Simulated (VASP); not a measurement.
Write the native input for VASP 6.6.1 that does the following.

- Task: single point
- Functional: LDA
- Potentials or basis: VASP PAW LDA potentials, release 64 (Mo_sv)
- Cutoff: 520 eV
- k mesh: 9 × 9 × 1
- Occupations: gaussian, width 0.1 eV
- Spin: no spin polarisation
- Dipole correction: yes
- Further INCAR settings: LREAL = Auto; ALGO = Normal; EDIFF = 1e-07; NBANDS = 118

The structure of Mo lies in POSCAR:

```
Mo
1.0
    4.4000774537      0.0000000000      0.0000000000
   -2.2000387269      3.8105788535      0.0000000000
    0.0000000000      0.0000000000     27.5742686887
Mo
15
Direct
    0.6666666667      0.3333333333      0.2819351184
    0.3333333333      0.6666666667      0.3073613666
    0.0000000000      0.0000000000      0.3330378599
    0.6666666667      0.3333333333      0.3700283031
    0.3333333333      0.6666666667      0.4019896413
    0.0000000000      0.0000000000      0.4353140855
    0.6666666667      0.3333333333      0.4673590377
    0.3333333333      0.6666666667      0.4999999998
    0.0000000000      0.0000000000      0.5326409627
    0.6666666667      0.3333333333      0.5646859143
    0.3333333333      0.6666666667      0.5980103587
    0.0000000000      0.0000000000      0.6299716963
    0.6666666667      0.3333333333      0.6669621421
    0.3333333333      0.6666666667      0.6926386326
    0.0000000000      0.0000000000      0.7180648809
```

These files were run (other wordings do the same):

INCAR

```
PREC = Accurate
ENCUT = 520
EDIFF = 1E-7
ISMEAR = 0
SIGMA = 0.1
LREAL = Auto
LASPH = T
NELM = 60
ALGO = Normal
ISIF = 2
LWAVE = F
LCHARG = F
LDIPOL = T
IDIPOL = 3
DIPOL = 0.5 0.5 0.500
NBANDS = 118
```

KPOINTS

```
regular mesh
0
Gamma
  9 9 1
```

Potentials or basis: VASP PAW LDA potentials, release 64 (Mo_sv).

Run with:

```sh
$ cat potpaw_LDA.64/Mo_sv/POTCAR > POTCAR
$ mpirun -np 1 vasp_std > vasp.out
```

It gave:

The largest force is 0.129 eV/Å. The band gap on the k mesh is zero (bands 105 and 106 overlap by 0.15 eV).

Run time: 81 min on 1 thread of Intel Xeon 8259CL, with other jobs on the host, peak memory 0.69 GiB.
